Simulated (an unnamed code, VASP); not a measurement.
**Si3S2 in VASP and in the unnamed code**

```
Si S
1.0
     4.24280   -0.08116   -0.00821
    -2.19168    3.79058    0.01751
    -0.01061    0.02002    5.33979
Si S
3 2
Direct
  0.01193 0.99777 0.99962
  0.35385 0.68625 0.77122
  0.62548 0.29354 0.20310
  0.37968 0.69932 0.34782
  0.62906 0.32312 0.67824
```

Change from the starting cell: anti-A-type sesquioxide type (P-3m1, No. 164); cell x1, atoms moved at random (sigma 0.1 Å) and cell strained at random (1.5 %), then relaxed without symmetry.

Alike in both runs: task relaxation of cell and atoms; functional PBE; k mesh 6 × 6 × 4; occupations gaussian, width 0.1 eV; no spin polarisation.

|  | VASP | unnamed code |
| --- | --- | --- |
| version | VASP 6.6.1 | unnamed code |
| potentials or method | VASP PAW PBE potentials, release 64 (Si, S), cutoff 600 eV | scalar-relativistic, plane waves, PAW |
| valence electrons in the cell | 24 | 24 |

|  | VASP | unnamed code | unnamed code less VASP |
| --- | --- | --- | --- |
| relaxed volume (Å³/atom) | 20.07 | 19.12 | -0.951 |
| relaxed length of the cell vector where the two differ most in proportion (Å) | 5.322 | 5.206 | -0.1162 |

Noted on VASP's run: the volume moved by over 15 %.
